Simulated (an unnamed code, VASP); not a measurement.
# RbBr: VASP beside the unnamed code

```
CELL_PARAMETERS angstrom
-0.06855 3.39323 3.39323
3.39323 -0.06855 3.39323
3.39323 3.39323 -0.06855
ATOMIC_POSITIONS crystal
Rb 0.00000 0.00000 0.00000
Br 0.50000 0.50000 0.50000
```

Change from the starting cell: equal xy, yz and zx shear strains of -2 %, PAW files.

Alike in both runs: task electric field gradients; functional PBEsol; k mesh 7 × 7 × 7; occupations fermi-dirac, width 0.03 eV; no spin polarisation.

```csv
,VASP,unnamed code
version,VASP 6.6.1,unnamed code
potentials or method,"VASP PAW PBE potentials, release 64 (Rb_sv, Br)","PAW with the unnamed code's default frozen-core files, scalar-relativistic"
plane-wave cutoff (eV),520,420
valence electrons in the cell,16,16
```

```csv
,VASP,unnamed code,unnamed code less VASP
gap on the k mesh at the Fermi level (eV),4.18,4.18,+0.002
pressure (GPa),0.0,-0.1,-0.04
"traceless stress, the component that is largest in VASP (GPa)",0.08,0.08,0.000
size of Vzz on the site where it differs most (V/Å²),3.6,4.4,+0.78
```

VASP's potentials were made for PBE, not for PBEsol.

Run times:

|  | VASP | unnamed code |
| --- | --- | --- |
| wall time | not given | 4.7 s |
| run on | 1 core | 1 thread |
| processor | Intel Xeon Platinum 8259CL (Skylake/Cascade Lake) | Arm Neoverse V2 |
| launch command | `mpirun -np 1 vasp_std > vasp.out` | `dft run input.yaml --threads 1 --pin off --max-ram 3072MiB --backend cpu --events-out ev --progress --plain --runs-dir out` |

Each time is that of a single run on a host shared with other jobs, which can slow it. A time includes anything else that the run computed. The unnamed code was a development build. These times show the scale of the cost.
